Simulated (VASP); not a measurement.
# Li (P6_3/mmc) in VASP: notebook

Li is run at these levels: PBEsol; tasks: single point, relaxation of cell and atoms.

Program: VASP 6.6.1. These are calculated values, not measurements. Logs are shortened: lines on timing, memory, paths and dates and some standing lists are left out, and cuts for length are marked.

## Step 1: The cell of the first run

Symmetry: P6_3/mmc, No. 194, hexagonal system. The conventional cell has a = 3.055 Å, b = 3.055 Å, c = 4.995 Å, α = 90.00°, β = 90.00°, γ = 120.00°. Li (site symmetry -6m2) has 12 Li at 3.06 Å within 4.0 Å.

This isn't the form of Li at room conditions, which is bcc.

## Step 2: Single point, PBEsol

File INCAR:

```
SYSTEM = Li
PREC     = Accurate       ! precision mode
ENCUT    = 750            ! plane-wave cutoff, eV
EDIFF    = 1E-6           ! SCF threshold, eV
ISMEAR   = -1             ! smearing method
SIGMA    = 0.1            ! smearing width, eV
LREAL    = .FALSE.        ! projectors in reciprocal space
LASPH    = .TRUE.         ! aspherical terms in the spheres
NELM     = 120            ! most SCF steps
ALGO     = Normal         ! electronic algorithm
ISIF     = 2              ! what is computed and relaxed
LWAVE    = .FALSE.        ! write WAVECAR
LCHARG   = .TRUE.         ! write CHGCAR
GGA      = PS             ! functional
LELF     = .TRUE.         ! ELF
LVHAR    = .TRUE.       
NBANDS   = 10             ! bands
GGA_COMPAT= .FALSE.
```

File KPOINTS:

```
Automatic mesh
0
G
  14 14 8
  0 0 0
```

File POSCAR:

```
Li
1.0
    3.0552949053      0.0000000000      0.0000000000
   -1.5276474527      2.6459630040      0.0000000000
    0.0000000000      0.0000000000      4.9953145732
Li
2
Direct
    0.3333333333      0.6666666667      0.2500000000
    0.6666666667      0.3333333333      0.7500000000
```

Potentials or basis: VASP PAW PBE potentials, release 64 (Li_sv).

Run with:

```console
cat potpaw_PBE.64/Li_sv/POTCAR > POTCAR
mpirun -np 1 vasp_std > vasp.out
```

OUTCAR:

```text
SYSTEM = Li
   PREC = Accurate
   ENCUT = 750
   EDIFF = 1E-6
   ISMEAR = -1
   LREAL = .FALSE.
   LASPH = .TRUE.
   NELM = 120
   ISIF = 2
   GGA = PS

 ion  position               nearest neighbor table
   1  0.333  0.667  0.250-
   2  0.667  0.333  0.750-

  LATTYP: Found a hexagonal cell.
 ALAT       =     3.0552949053
 C/A-ratio  =     1.6349696930

  Lattice vectors:

 A1 = (   3.0552949053,   0.0000000000,   0.0000000000)
 A2 = (  -1.5276474527,   2.6459630040,   0.0000000000)
 A3 = (   0.0000000000,   0.0000000000,   4.9953145732)

Analysis of symmetry for initial positions (statically):
=====================================================================
 Subroutine PRICEL returns:
 Original cell was already a primitive cell.

 Routine SETGRP: Setting up the symmetry group for a
 hexagonal supercell.

 Subroutine GETGRP returns: Found 24 space group operations
 (whereof 12 operations were pure point group operations)
 out of a pool of 24 trial point group operations.

The static configuration has the point symmetry D_3d.
 The point group associated with its full space group is D_6h.

Analysis of symmetry for dynamics (positions and initial velocities):
=====================================================================
 Subroutine PRICEL returns:
 Original cell was already a primitive cell.

 Routine SETGRP: Setting up the symmetry group for a
 hexagonal supercell.

 Subroutine GETGRP returns: Found 24 space group operations
 (whereof 12 operations were pure point group operations)
 out of a pool of 24 trial point group operations.

The dynamic configuration has the point symmetry D_3d.
 The point group associated with its full space group is D_6h.

 Subroutine INISYM returns: Found 24 space group operations
 (whereof 12 operations are pure point group operations),
 and found     1 'primitive' translations

----------------------------------------------------------------------------------------

                                     Primitive cell

  volume of cell :      40.3831

  direct lattice vectors                    reciprocal lattice vectors
     3.055294905  0.000000000  0.000000000     0.327300647  0.188967117  0.000000000
    -1.527647453  2.645963004  0.000000000     0.000000000  0.377934234  0.000000000
     0.000000000  0.000000000  4.995314573     0.000000000  0.000000000  0.200187593

  length of vectors
     3.055294905  3.055294905  4.995314573     0.377934234  0.377934234  0.200187593

  position of ions in fractional coordinates (direct lattice)
     0.333333333  0.666666667  0.250000000
     0.666666667  0.333333333  0.750000000

  ion indices of the primitive-cell ions
   primitive index   ion index
                 1           1
                 2           2

----------------------------------------------------------------------------------------

 KPOINTS: Automatic mesh

Automatic generation of k-mesh.
 Grid dimensions read from file:
 generate k-points for:   14   14    8

 Generating k-lattice:

  Cartesian coordinates                     Fractional coordinates (reciprocal lattice)
     0.023378618  0.013497651  0.000000000     0.071428571  0.000000000  0.000000000
     0.000000000  0.026995302  0.000000000     0.000000000  0.071428571  0.000000000
     0.000000000  0.000000000  0.025023449     0.000000000  0.000000000  0.125000000

  Length of vectors
     0.026995302  0.026995302  0.025023449

  Shift w.r.t. Gamma in fractional coordinates (k-lattice)
     0.000000000  0.000000000  0.000000000

 Subroutine IBZKPT returns following result:
 ===========================================

 Found    120 irreducible k-points:

 Following reciprocal coordinates:
            Coordinates               Weight
  0.000000  0.000000  0.000000      1.000000
  0.071429 -0.000000  0.000000      6.000000
  0.142857 -0.000000  0.000000      6.000000
  0.214286 -0.000000  0.000000      6.000000
  0.285714  0.000000  0.000000      6.000000
  0.357143  0.000000  0.000000      6.000000
[... 16 lines left out ...]
  0.285714  0.285714  0.000000      6.000000
  0.357143  0.285714  0.000000      6.000000
 [... further k-points ...]
   k-points           NKPTS =    120   k-points in BZ     NKDIM =    120   number of bands    NBANDS=     10
   number of dos      NEDOS =    301   number of ions     NIONS =      2
   total plane-waves  NPLWV =  37632
   dimension x,y,z NGX =    28 NGY =   28 NGZ =   48
   dimension x,y,z NGXF=    56 NGYF=   56 NGZF=   96
   ions per type =               2
   NGX,Y,Z   is equivalent  to a cutoff of  15.24, 15.24, 15.97 a.u.
   NGXF,Y,Z  is equivalent  to a cutoff of  30.47, 30.47, 31.95 a.u.
 SYSTEM =  Li
   PREC   = accura    normal or accurate (medium, high low for compatibility)
   ISTART =      0    job   : 0-new  1-cont  2-samecut
   ICHARG =      2    charge: 1-file 2-atom 10-const
   ISPIN  =      1    spin polarized calculation?
   LNONCOLLINEAR =      F non collinear calculations
   LSORBIT =      F    spin-orbit coupling
   LASPH  =      T    aspherical Exc in radial PAW
   ENCUT  =  750.0 eV  55.12 Ry    7.42 a.u.   6.82  6.82 11.15*2*pi/ulx,y,z
   NELM   =    120;   NELMIN=  2; NELMDL= -5     # of ELM steps
   EDIFF  = 0.1E-05   stopping-criterion for ELM
   LREAL  =      F    real-space projection
   EDIFFG = 0.1E-04   stopping-criterion for IOM
   NSW    =      0    number of steps for IOM
   IBRION =     -1    ionic relax: 0-MD 1-quasi-New 2-CG
   NFREE  =      0    steps in history (QN), initial steepest desc. (CG)
   ISIF   =      2    stress and relaxation
   ISYM   =      2    0-nonsym 1-usesym 2-fastsym
   POTIM  = 0.5000    time-step for ionic-motion
   TEBEG  =    0.0;   TEEND  =   0.0 temperature during run
   PSTRESS=    0.0 pullay stress
   NELECT =       6.0000    total number of electrons
   NUPDOWN=      -1.0000    fix difference up-down
   EMIN   =  10.00;   EMAX   =-10.00  energy-range for DOS
   EFERMI =   0.00;   METHOD = LEGACY
   ISMEAR =    -1;   SIGMA  =   0.10  broadening in eV -4-tet -1-fermi 0-gaus
   EFERMI_NEDOS =   21; number of points for ismear=-14 and -15
   IALGO  =     38    algorithm
   IMIX   =      4    mixing-type and parameters
     AMIX     =   0.40;   BMIX     =  1.00
     AMIX_MAG =   1.60;   BMIX_MAG =  1.00
  volume/ion in A,a.u.               =      20.19       136.26
  Fermi-wavevector in a.u.,A,eV,Ry     =   0.867079  1.638542 10.229214  0.751826
  Thomas-Fermi vector in A             =   1.985561
   LORBIT       =      0    0 simple, 1 ext, 2 COOP (PROOUT), +10 PAW based schemes
   GGA     = PS    functional components
   LHFCALC =     F    Hartree Fock is set to
   AEXX    =    0.0000 exact exchange contribution
   IVDW    =     0    specifies the selected vdW correction
   LEPSILON=     F    determine dielectric tensor
   LRPA    =     F    only Hartree local field effects (RPA)
 non-spin polarized calculation
  energy-cutoff  :      750.00
  volume of cell :       40.38
 maximum number of plane-waves:      1906
 NGX is ok and might be reduce to    28

 number of electron       5.9999998 magnetization

 Free energy of the ion-electron system (eV)
  ---------------------------------------------------
  ext. energy  EPLUGINS =         0.00000000
  ---------------------------------------------------
  free energy    TOTEN  =        -3.95361303 eV

  energy without entropy =       -3.92298250  energy(sigma->0) =       -3.93829777

 E-fermi :   0.6179     XC(G=0):  -7.0272

 val. band max:        0.6115739343   @ k =   0.0000   0.0000   0.0000
 cond. band min:       0.6293930372   @ k =   0.1429  -0.0000   0.1250
 fundamental gap:      0.0178191029
 Fermi energy:         0.6178664911

 k-point     1 :       0.0000    0.0000    0.0000
  band No.  band energies     occupation
      1     -45.2602      2.00000
      2     -45.2409      2.00000
      3      -2.9340      2.00000
      4       0.6116      1.03145
      5       3.5604      0.00000
      6      13.1547      0.00000
      7      13.1547      0.00000
      8      14.5535      0.00000
      9      14.5535      0.00000
     10      15.1515      0.00000

 k-point     2 :       0.0714   -0.0000    0.0000
  band No.  band energies     occupation
      1     -45.2594      2.00000
      2     -45.2404      2.00000
      3      -2.8531      2.00000
      4       0.7191      0.53311
      5       3.5912      0.00000
      6      12.2618      0.00000
      7      12.5427      0.00000
      8      14.5341      0.00000
      9      14.9325      0.00000
     10      15.0637      0.00000

 k-point     3 :       0.1429   -0.0000    0.0000
  band No.  band energies     occupation
      1     -45.2569      2.00000
      2     -45.2393      2.00000
      3      -2.6088      2.00000
      4       1.0413      0.02855
      5       3.6763      0.00000
      6      10.5158      0.00000
      7      11.5908      0.00000
      8      14.4288      0.00000
      9      14.5617      0.00000
     10      15.0125      0.00000

 k-point     4 :       0.2143   -0.0000    0.0000
  band No.  band energies     occupation
      1     -45.2533      2.00000
      2     -45.2378      2.00000
      3      -2.2014      2.00000
      4       1.5773      0.00014
      5       3.7766      0.00000
      6       8.7403      0.00000
      7      10.7272      0.00000
      8      13.1507      0.00000
      9      13.2597      0.00000
     10      14.5049      0.00000
[... 222 lines left out ...]
 k-point    22 :       0.3571    0.2143    0.0000
  band No.  band energies     occupation
      1     -45.2387      2.00000
      2     -45.2347      2.00000
      3       0.9801      0.05203
      4       2.4848      0.00000
      5       4.6845      0.00000
      6       5.6949      0.00000
      7       6.9473      0.00000
      8       7.4698      0.00000
      9      10.7767      0.00000
     10      10.8828      0.00000

 k-point    23 :       0.2857    0.2857    0.0000
  band No.  band energies     occupation
      1     -45.2383      2.00000
      2     -45.2348      2.00000
      3       0.9742      0.05513
      4       3.4516      0.00000
      5       3.4886      0.00000
      6       5.6424      0.00000
      7       6.9670      0.00000
      8       8.1787      0.00000
      9       9.8096      0.00000
     10      11.1387      0.00000

 k-point    24 :       0.3571    0.2857    0.0000
  band No.  band energies     occupation
      1     -45.2369      2.00000
      2     -45.2354      2.00000
      3       1.7107      0.00004
      4       2.5881      0.00000
      5       3.4519      0.00000
      6       6.6035      0.00000
      7       6.9103      0.00000
      8       7.3052      0.00000
      9       9.4085      0.00000
     10      11.0668      0.00000

 [... further k-points ...]

------------------------ aborting loop because EDIFF is reached ----------------------------------------

  FORCE on cell =-STRESS in cart. coord.  units (eV):
  Direction    XX          YY          ZZ          XY          YZ          ZX
  --------------------------------------------------------------------------------------
  -------------------------------------------------------------------------------------
  Total       -0.0242901     -0.0242901     -0.0245681      0.0000000     -0.0000000     -0.0000000
  in kB       -0.9636953     -0.9636953     -0.9747240      0.0000000     -0.0000000     -0.0000000
  external PRESSURE =      -0.9673715 kB  Pullay stress =       0.0000000 kB

 VOLUME and BASIS-vectors are now :
 -----------------------------------------------------------------------------
  energy-cutoff  :      750.00
  volume of cell :       40.38
      direct lattice vectors                 reciprocal lattice vectors
     3.055294905  0.000000000  0.000000000     0.327300647  0.188967117  0.000000000
    -1.527647453  2.645963004  0.000000000     0.000000000  0.377934234  0.000000000
     0.000000000  0.000000000  4.995314573     0.000000000  0.000000000  0.200187593

 POSITION                                       TOTAL-FORCE (eV/Angst)
 -----------------------------------------------------------------------------------
     -0.00000      1.76398      1.24883         0.000000     -0.000000     -0.000000
      1.52765      0.88199      3.74649        -0.000000      0.000000      0.000000
 -----------------------------------------------------------------------------------
    total drift:                               -0.000000      0.000000      0.000000

  FREE ENERGIE OF THE ION-ELECTRON SYSTEM (eV)
  ---------------------------------------------------
  free  energy   TOTEN  =        -3.9536130276 eV

  energy  without entropy=       -3.9229825025  energy(sigma->0) =       -3.93829777
```

It took 93 s on 1 thread of Intel Xeon 8259CL, shared host; peak memory 0.21 GiB.

Results:

- Free energy: -3.9536 eV
- Pressure: -0.1 GPa
- Band gap on the k mesh: zero (bands 3 and 4 overlap by 4.37 eV)

Caveat: the PAW data sets were made with another functional, which shifts forces and pressure a little.

[end of part 1 of 2]
